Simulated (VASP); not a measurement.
# MnS (Fm-3m) in VASP: single point with PBE

Aim: the single point of MnS with PBE.

Everything below comes from runs of VASP 6.6.1. Logs are shortened: lines on timing, memory, paths and dates and some standing lists are left out, and cuts for length are marked.

## 1. The cell of the first run

It takes space group Fm-3m (No. 225, cubic). The conventional cell has a = 5.209 Å, b = 5.209 Å, c = 5.209 Å, α = 90.00°, β = 90.00°, γ = 90.00°. Within 3.4 Å of Mn (site symmetry m-3m) lie 6 S at 2.60 Å. S (site symmetry m-3m) has 6 Mn at 2.60 Å within 3.4 Å.

## 2. Single point, PBE, collinear spin, antiferromagnetic start

INCAR

```
SYSTEM = MnS
PREC = Accurate ; ENCUT = 500
EDIFF = 1E-6 ; ISMEAR = 0
SIGMA = 0.1 ; LREAL = .False.
LASPH = .True. ; NELM = 200
ALGO = Normal ; ISIF = 2
LWAVE = .False. ; LCHARG = .False.
ISPIN = 2 ; MAGMOM = 5 -5 0 0
LORBIT = 11 ; LMAXMIX = 4
GGA = PE ; NBANDS = 31
GGA_COMPAT = .False.
```

KPOINTS

```
Automatic mesh
0
Gamma
  6 6 4
  0 0 0
```

POSCAR

```
MnS
1.0
    0.0000000000      2.6045000000     -2.6045000000
    0.0000000000      2.6045000000      2.6045000000
    5.2090000000      0.0000000000      0.0000000000
Mn S
2 2
Direct
    0.0000000000      0.0000000000      0.0000000000
    0.5000000000      0.5000000000      0.5000000000
    0.0000000000      1.0000000000      0.5000000000
    0.5000000000      1.5000000000      1.0000000000
```

Potentials or basis: VASP PAW PBE potentials, release 64 (Mn_pv, S).

Started as:

```sh
$ cat potpaw_PBE.64/Mn_pv/POTCAR potpaw_PBE.64/S/POTCAR > POTCAR
$ mpirun -np 1 vasp_std > vasp.out
```

OUTCAR:

```text
SYSTEM = MnS
   PREC = Accurate
   ENCUT = 500
   EDIFF = 1E-6
   ISMEAR = 0
   LREAL = .False.
   LASPH = .True.
   NELM = 200
   ISIF = 2
   ISPIN = 2
   LORBIT = 11
   GGA = PE

 ion  position               nearest neighbor table
   1  0.000  0.000  0.000-   3 2.60   4 2.60   3 2.60   4 2.60   4 2.60   4 2.60
   2  0.500  0.500  0.500-   3 2.60   4 2.60   4 2.60   3 2.60   3 2.60   3 2.60
   3  0.000  0.000  0.500-   1 2.60   2 2.60   1 2.60   2 2.60   2 2.60   2 2.60
   4  0.500  0.500  0.000-   1 2.60   2 2.60   2 2.60   1 2.60   1 2.60   1 2.60

  LATTYP: Found a simple tetragonal cell.
 ALAT       =     3.6833192232
 C/A-ratio  =     1.4142135624

  Lattice vectors:

 A1 = (   0.0000000000,   2.6045000000,  -2.6045000000)
 A2 = (   0.0000000000,   2.6045000000,   2.6045000000)
 A3 = (   5.2090000000,   0.0000000000,   0.0000000000)

Analysis of symmetry for initial positions (statically):
=====================================================================
 Subroutine PRICEL returns following result:

  LATTYP: Found a face centered cubic cell.
 ALAT       =     5.2090000000
[... 12 lines left out ...]
 Subroutine GETGRP returns: Found 16 space group operations
 (whereof 16 operations were pure point group operations)
 out of a pool of 16 trial point group operations.

The static configuration has the point symmetry D_4h.

Analysis of symmetry for dynamics (positions and initial velocities):
=====================================================================
 Subroutine PRICEL returns following result:

  LATTYP: Found a face centered cubic cell.
 ALAT       =     5.2090000000
[... 12 lines left out ...]
 Subroutine GETGRP returns: Found 16 space group operations
 (whereof 16 operations were pure point group operations)
 out of a pool of 16 trial point group operations.

The dynamic configuration has the point symmetry D_4h.

Analysis of structural, dynamic, and magnetic symmetry:
=====================================================================
 Subroutine PRICEL returns following result:

  LATTYP: Found a face centered cubic cell.
 ALAT       =     5.2090000000
[... 12 lines left out ...]
 Subroutine GETGRP returns: Found 16 space group operations
 (whereof 16 operations were pure point group operations)
 out of a pool of 16 trial point group operations.

The overall configuration has the point symmetry D_4h.

 Subroutine INISYM returns: Found 16 space group operations
 (whereof 16 operations are pure point group operations),
 and found     2 'primitive' translations

----------------------------------------------------------------------------------------

                                     Primitive cell

  volume of cell :      35.3348

  direct lattice vectors                    reciprocal lattice vectors
    -2.604500000 -2.604500000  0.000000000    -0.191975427 -0.191975427  0.191975427
    -2.604500000  0.000000000 -2.604500000    -0.191975427  0.191975427 -0.191975427
    -0.000000000 -2.604500000 -2.604500000     0.191975427 -0.191975427 -0.191975427

  length of vectors
     3.683319223  3.683319223  3.683319223     0.332511194  0.332511194  0.332511194

  position of ions in fractional coordinates (direct lattice)
     0.000000000  0.000000000  0.000000000
     0.500000000  0.500000000  0.500000000

  ion indices of the primitive-cell ions
   primitive index   ion index
                 1           1
                 2           3

----------------------------------------------------------------------------------------

 KPOINTS: Automatic mesh

Automatic generation of k-mesh.
 Grid dimensions read from file:
 generate k-points for:    6    6    4

 Generating k-lattice:

  Cartesian coordinates                     Fractional coordinates (reciprocal lattice)
     0.000000000  0.031995905 -0.031995905     0.166666667  0.000000000  0.000000000
     0.000000000  0.031995905  0.031995905     0.000000000  0.166666667  0.000000000
     0.047993857  0.000000000  0.000000000     0.000000000  0.000000000  0.250000000

  Length of vectors
     0.045249042  0.045249042  0.047993857

  Shift w.r.t. Gamma in fractional coordinates (k-lattice)
     0.000000000  0.000000000  0.000000000

 Subroutine IBZKPT returns following result:
 ===========================================

 Found     30 irreducible k-points:

 Following reciprocal coordinates:
            Coordinates               Weight
  0.000000  0.000000  0.000000      1.000000
  0.166667  0.000000  0.000000      4.000000
  0.333333  0.000000  0.000000      4.000000
  0.500000  0.000000  0.000000      2.000000
  0.166667  0.166667  0.000000      4.000000
  0.333333  0.166667  0.000000      8.000000
[... 16 lines left out ...]
  0.333333  0.000000  0.500000      4.000000
  0.500000  0.000000  0.500000      2.000000
 [... further k-points ...]
   k-points           NKPTS =     30   k-points in BZ     NKDIM =     30   number of bands    NBANDS=     31
   number of dos      NEDOS =    301   number of ions     NIONS =      4
   total plane-waves  NPLWV =  31360
   dimension x,y,z NGX =    28 NGY =   28 NGZ =   40
   dimension x,y,z NGXF=    56 NGYF=   56 NGZF=   80
   ions per type =               2   2
   NGX,Y,Z   is equivalent  to a cutoff of  12.64, 12.64, 12.77 a.u.
   NGXF,Y,Z  is equivalent  to a cutoff of  25.28, 25.28, 25.53 a.u.
 SYSTEM =  MnS
   PREC   = accura    normal or accurate (medium, high low for compatibility)
   ISTART =      0    job   : 0-new  1-cont  2-samecut
   ICHARG =      2    charge: 1-file 2-atom 10-const
   ISPIN  =      2    spin polarized calculation?
   LNONCOLLINEAR =      F non collinear calculations
   LSORBIT =      F    spin-orbit coupling
   LASPH  =      T    aspherical Exc in radial PAW
   ENCUT  =  500.0 eV  36.75 Ry    6.06 a.u.   6.72  6.72  9.50*2*pi/ulx,y,z
   NELM   =    200;   NELMIN=  2; NELMDL= -5     # of ELM steps
   EDIFF  = 0.1E-05   stopping-criterion for ELM
   LREAL  =      F    real-space projection
   EDIFFG = 0.1E-04   stopping-criterion for IOM
   NSW    =      0    number of steps for IOM
   IBRION =     -1    ionic relax: 0-MD 1-quasi-New 2-CG
   NFREE  =      0    steps in history (QN), initial steepest desc. (CG)
   ISIF   =      2    stress and relaxation
   ISYM   =      2    0-nonsym 1-usesym 2-fastsym
   POTIM  = 0.5000    time-step for ionic-motion
   TEBEG  =    0.0;   TEEND  =   0.0 temperature during run
   PSTRESS=    0.0 pullay stress
   NELECT =      38.0000    total number of electrons
   NUPDOWN=      -1.0000    fix difference up-down
   EMIN   =  10.00;   EMAX   =-10.00  energy-range for DOS
   EFERMI =   0.00;   METHOD = LEGACY
   ISMEAR =     0;   SIGMA  =   0.10  broadening in eV -4-tet -1-fermi 0-gaus
   EFERMI_NEDOS =   21; number of points for ismear=-14 and -15
   IALGO  =     38    algorithm
   IMIX   =      4    mixing-type and parameters
     AMIX     =   0.40;   BMIX     =  1.00
     AMIX_MAG =   1.60;   BMIX_MAG =  1.00
  volume/ion in A,a.u.               =      17.67       119.23
  Fermi-wavevector in a.u.,A,eV,Ry     =   1.331246  2.515690 24.112464  1.772216
  Thomas-Fermi vector in A             =   2.460272
   LORBIT       =     11    0 simple, 1 ext, 2 COOP (PROOUT), +10 PAW based schemes
   GGA     = PE    functional components
   LHFCALC =     F    Hartree Fock is set to
   AEXX    =    0.0000 exact exchange contribution
   IVDW    =     0    specifies the selected vdW correction
   LEPSILON=     F    determine dielectric tensor
   LRPA    =     F    only Hartree local field effects (RPA)
 spin polarized calculation
 Gauss-broadening in eV      SIGMA  =   0.10
  energy-cutoff  :      500.00
  volume of cell :       70.67
 maximum number of plane-waves:      1868
 NGX is ok and might be reduce to    28

 number of electron      37.9999961 magnetization      -0.0000000

 number of electron      37.9999961 magnetization       0.0000000

 Free energy of the ion-electron system (eV)
  ---------------------------------------------------
  ext. energy  EPLUGINS =         0.00000000
  ---------------------------------------------------
  free energy    TOTEN  =       -28.20726886 eV

  energy without entropy =      -28.19698582  energy(sigma->0) =      -28.20212734

 E-fermi :   6.8285     XC(G=0): -10.6378

 val. band max:        6.7511641981   @ k =   0.5000   0.0000   0.2500
 cond. band min:       6.8284884011   @ k =   0.1667   0.0000   0.5000
 fundamental gap:      0.0773242030
 Fermi energy:         6.8284647962

 spin component 1

 k-point     1 :       0.0000    0.0000    0.0000
  band No.  band energies     occupation
      1     -44.1347      1.00000
      2     -44.0388      1.00000
      3     -44.0388      1.00000
      4     -39.5861      1.00000
      5     -39.5327      1.00000
      6     -39.5327      1.00000
[... 805 lines left out ...]
     30      12.8602      0.00000
     31      15.1940      0.00000

 [... further k-points ...]

 spin component 2

 k-point     1 :       0.0000    0.0000    0.0000
  band No.  band energies     occupation
      1     -44.1347      1.00000
      2     -44.0388      1.00000
      3     -44.0388      1.00000
      4     -39.5861      1.00000
      5     -39.5327      1.00000
      6     -39.5327      1.00000
[... 805 lines left out ...]
     30      12.8602      0.00000
     31      15.1940      0.00000

 [... further k-points ...]

------------------------ aborting loop because EDIFF is reached ----------------------------------------

  FORCE on cell =-STRESS in cart. coord.  units (eV):
  Direction    XX          YY          ZZ          XY          YZ          ZX
  --------------------------------------------------------------------------------------
  -------------------------------------------------------------------------------------
  Total       -1.5040495     -1.3588115     -1.3588115      0.0000000      0.0000000      0.0000000
  in kB      -34.0988430    -30.8061000    -30.8061000      0.0000000      0.0000000      0.0000000
  external PRESSURE =     -31.9036810 kB  Pullay stress =       0.0000000 kB

 VOLUME and BASIS-vectors are now :
 -----------------------------------------------------------------------------
  energy-cutoff  :      500.00
  volume of cell :       70.67
      direct lattice vectors                 reciprocal lattice vectors
     0.000000000  2.604500000 -2.604500000     0.000000000  0.191975427 -0.191975427
     0.000000000  2.604500000  2.604500000     0.000000000  0.191975427  0.191975427
     5.209000000  0.000000000  0.000000000     0.191975427  0.000000000  0.000000000

 POSITION                                       TOTAL-FORCE (eV/Angst)
 -----------------------------------------------------------------------------------
      0.00000      0.00000      0.00000        -0.000000      0.000000      0.000000
      2.60450      2.60450      0.00000         0.000000     -0.000000     -0.000000
      2.60450      0.00000      0.00000        -0.000000      0.000000      0.000000
      0.00000      2.60450      0.00000        -0.000000      0.000000      0.000000
 -----------------------------------------------------------------------------------
    total drift:                                0.000000      0.000000      0.000000

  FREE ENERGIE OF THE ION-ELECTRON SYSTEM (eV)
  ---------------------------------------------------
  free  energy   TOTEN  =       -28.2072688562 eV

  energy  without entropy=      -28.1969858193  energy(sigma->0) =      -28.20212734

 total charge

# of ion       s       p       d       tot
------------------------------------------
    1        0.215   6.162   4.928  11.304
    2        0.215   6.162   4.928  11.304
    3        1.326   2.404   0.000   3.730
    4        1.326   2.404   0.000   3.730
--------------------------------------------------
tot          3.081  17.132   9.856  30.069

 magnetization (x)

# of ion       s       p       d       tot
------------------------------------------
    1        0.041   0.036   4.161   4.238
    2       -0.041  -0.036  -4.161  -4.238
    3       -0.008  -0.034   0.000  -0.043
    4        0.008   0.034   0.000   0.043
--------------------------------------------------
tot         -0.000   0.000  -0.000  -0.000
```

Wall time 2.2 min (1 thread of Intel Xeon (Emerald Rapids), shared host); peak memory 0.25 GiB.

What came out:

```
Free energy                                           : -28.2073 eV
Pressure                                              : -3.2 GPa
Band gap on the k mesh                                : zero (filled and empty bands overlap)
Net moment                                            : 0.00 μB per cell
Site moments                                          : Mn +4.24, -4.24; S -0.04, +0.04 μB
Valence electrons inside the program's atomic spheres : Mn 11.30; S 3.73
```

Stress tensor (GPa, compression positive):
```
-3.41  0.00  0.00
 0.00 -3.08  0.00
 0.00  0.00 -3.08
```

Levels at points of the mesh, in eV from the Fermi level:
Spin up:
| k point | band 17 | band 18 | band 19 | band 20 | band 21 | band 22 |
| --- | --- | --- | --- | --- | --- | --- |
| (0.00, 0.00, 0.00) | -1.95 | -1.94 | -1.94 | -0.45 | 0.40 | 0.71 |
| (0.50, 0.00, 0.00) | -2.47 | -2.24 | 0.09 | 0.80 | 0.85 | 1.16 |
| (0.50, 0.50, 0.00) | -3.08 | -2.87 | -2.64 | 0.21 | 0.21 | 0.54 |
| (0.00, 0.00, 0.50) | -2.05 | -2.05 | -1.79 | -0.49 | 0.39 | 1.17 |
| (0.50, 0.00, 0.50) | -2.59 | -0.18 | 0.10 | 1.11 | 1.29 | 1.43 |
| (0.50, 0.50, 0.50) | -2.83 | -2.60 | -2.24 | 0.80 | 0.80 | 0.96 |
Spin down:
```csv
k point,band 16,band 17,band 18,band 19,band 20,band 21,band 22,band 23
"(0.00, 0.00, 0.00)",-3.06,-1.95,-1.94,-1.94,-0.45,0.40,0.71,0.74
"(0.50, 0.00, 0.00)",-3.00,-2.47,-2.24,0.09,0.80,0.85,1.16,1.16
"(0.50, 0.50, 0.00)",-3.49,-3.08,-2.87,-2.64,0.21,0.21,0.54,0.78
"(0.00, 0.00, 0.50)",-3.03,-2.05,-2.05,-1.79,-0.49,0.39,1.17,1.17
"(0.50, 0.00, 0.50)",-2.61,-2.59,-0.18,0.10,1.11,1.29,1.43,2.81
"(0.50, 0.50, 0.50)",-2.83,-2.83,-2.60,-2.24,0.80,0.80,0.96,1.30
```

Caveat: the cell stands under tension; the antiferromagnetic order is the one typed at the start, and another may lie lower; semilocal functionals often make such compounds metallic where correlation or magnetic order opens a gap, which also shifts bond lengths. With open d or f shells a metallic result of PBE can be an artefact of self-interaction; +U or a hybrid may open a gap.

The gap in the log of VASP goes by the Fermi energy; the results here count the filled bands.